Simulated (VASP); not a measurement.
Input of a VASP 6.6.1 run:

The input INCAR:

```
SYSTEM = TeWSe
  ALGO = Normal
  DIPOL = 0.5 0.5 0.633
  EDIFF = 1E-6
  ENCUT = 400
  GGA = PS
  GGA_COMPAT = .FALSE.
  IDIPOL = 3
  ISIF = 2
  ISMEAR = 0
  LASPH = .TRUE.
  LCHARG = .TRUE.
  LDIPOL = .TRUE.
  LELF = .TRUE.
  LREAL = .FALSE.
  LVACPOTAV = .TRUE.
  LVHAR = .TRUE.
  LWAVE = .FALSE.
  NBANDS = 20
  NELM = 120
  NELMDL = -8
  PREC = Accurate
  SIGMA = 0.04
```

KPOINTS

```
k-points
0
G
  12 12 1
  0 0 0
```

Contents of POSCAR:

```
TeWSe
1.0
    3.4360708733      0.0000000000      0.0000000000
   -1.7180354366      2.9757246655      0.0000000000
    0.0000000000      0.0000000000     25.7000000000
Se W Te
1 1 1
Direct
    0.3333333333      0.6666666667      0.5678121470
    0.6666666667      0.3333333333      0.6301590860
    0.3333333333      0.6666666667      0.7019290253
```

Potentials or basis: VASP PAW PBE potentials, release 64 (Se, W_sv, Te).

Run with:

```console
$ cat potpaw_PBE.64/Se/POTCAR potpaw_PBE.64/W_sv/POTCAR potpaw_PBE.64/Te/POTCAR > POTCAR
$ mpirun -np 1 vasp_std > vasp.out
```

**Question.** What does it give for the largest force?

**Answer.** 0.051 eV/Å.

**Question.** Estimate the band gap on the k mesh.

**Answer.** 1.30 eV.

Forces in eV/Å, atoms in the order of the input:
```
Se   0.000  0.000  0.004
W    0.000  0.000 -0.051
Te   0.000  0.000  0.047
```

Caveat: the PAW data sets were made with another functional, which shifts forces and pressure a little; spin-orbit coupling is left out, which moves the levels of the heavy elements.

Time and hardware: the PBEsol single point behind this (3 atoms in its input) needed 2.5 min on one MPI rank of Intel Xeon 8481C. The host was shared with other jobs, which can slow a run.
